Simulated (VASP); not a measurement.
Here is a VASP 6.6.1 calculation.

The input INCAR:

```
SYSTEM = As
PREC     = Accurate       ! precision mode
ENCUT    = 500            ! plane-wave cutoff, eV
EDIFF    = 1E-6           ! SCF threshold, eV
ISMEAR   = -1             ! smearing method
SIGMA    = 0.1            ! smearing width, eV
LREAL    = .FALSE.        ! projectors in reciprocal space
LASPH    = .TRUE.         ! aspherical terms in the spheres
NELM     = 120            ! most SCF steps
ALGO     = Normal         ! electronic algorithm
ISIF     = 2              ! what is computed and relaxed
LWAVE    = .FALSE.        ! write WAVECAR
LCHARG   = .FALSE.        ! write CHGCAR
GGA      = PS             ! functional
NBANDS   = 8              ! bands
GGA_COMPAT= .FALSE.
```

KPOINTS

```
regular mesh
0
G
  9 9 9
  0 0 0
```

Contents of POSCAR:

```
As
1.0
    0.0000000000      2.7320000000      2.7320000000
    2.7320000000      0.0000000000      2.7320000000
    2.7320000000      2.7320000000      0.0000000000
As
1
Direct
    0.5000000000      0.5000000000      0.5000000000
```

Potentials or basis: VASP PAW PBE potentials, release 64 (As).

Command:

```console
$ cat potpaw_PBE.64/As/POTCAR > POTCAR
$ mpirun -np 1 vasp_std > vasp.out
```

**Question.** Estimate the pressure.

**Answer.** -12.1 GPa.

Caveat: the PAW data sets were made with another functional, which shifts forces and pressure a little.

Time and hardware: the PBEsol single point behind this needed 7.4 s (wall time) on one MPI rank of Intel Xeon Platinum 8488C (Sapphire Rapids). The host was shared with other jobs, which can slow a run.
